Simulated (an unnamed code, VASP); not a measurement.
## Al3InAs4 in VASP and in the unnamed code

```xyz
8
Lattice="4.1269 0.0000 0.0000 0.0000 4.1297 5.8385 0.0000 -4.1297 5.8385" Properties=species:S:1:pos:R:3 pbc="T T T"
Al    0.0000    0.0000   11.6777
Al    2.0635   -2.0593    8.7563
Al    2.0635    2.0593    8.7563
In    0.0000    0.0000    5.8467
As    0.0000    2.1532    7.3615
As    2.0635    0.0000    4.2457
As    0.0000   -2.1532    7.3615
As    2.0635    0.0000   10.2182
```

Alike in both runs: functional PBE; k mesh 8 × 4 × 4; occupations gaussian, width 0.02 eV; no spin polarisation.

The unnamed code relaxed the structure, and its values are those at the end. VASP's run is a single point on that final structure, the one shown.

```csv
,VASP,unnamed code
version,VASP 6.6.1,unnamed code
potentials or method,"VASP PAW PBE potentials, release 64 (Al, In_d, As)","scalar-relativistic, plane waves, PAW"
plane-wave cutoff (eV),520,420
valence electrons in the cell,42,82
```

|  | VASP | unnamed code | unnamed code less VASP |
| --- | --- | --- | --- |
| gap on the k mesh at the Fermi level (eV) | 0.97 | 0.97 | -0.003 |
| least direct gap on the mesh (eV) | 0.97 | 0.97 | -0.003 |
| pressure (GPa) | 0.1 | 0.0 | -0.12 |

With one functional, cell and mesh, what is left measures potentials, basis and numerics. VASP's potentials hold 42 valence electrons a cell and the unnamed code's 82, so a difference there can come from the potentials and not from the codes.

Cost of the runs:

|  | VASP | unnamed code |
| --- | --- | --- |
| wall time | not given | 228 s |
| run on | 1 core | 1 thread |
| processor | Intel Xeon 6975P-C (Granite Rapids) | Intel Xeon at 2.5 GHz (Skylake/Cascade Lake) |
| launch command | `mpirun -np 1 vasp_std > vasp.out` | `dft run input.yaml --threads 1 --pin off --max-ram 2560MiB --backend cpu --events-out ev --progress --plain --runs-dir out` |

Each run was timed once on a host shared with other jobs, which can slow it. The unnamed code's time covers its whole relaxation, of 4 steps. The unnamed code was a development build. These times show the scale of the cost.
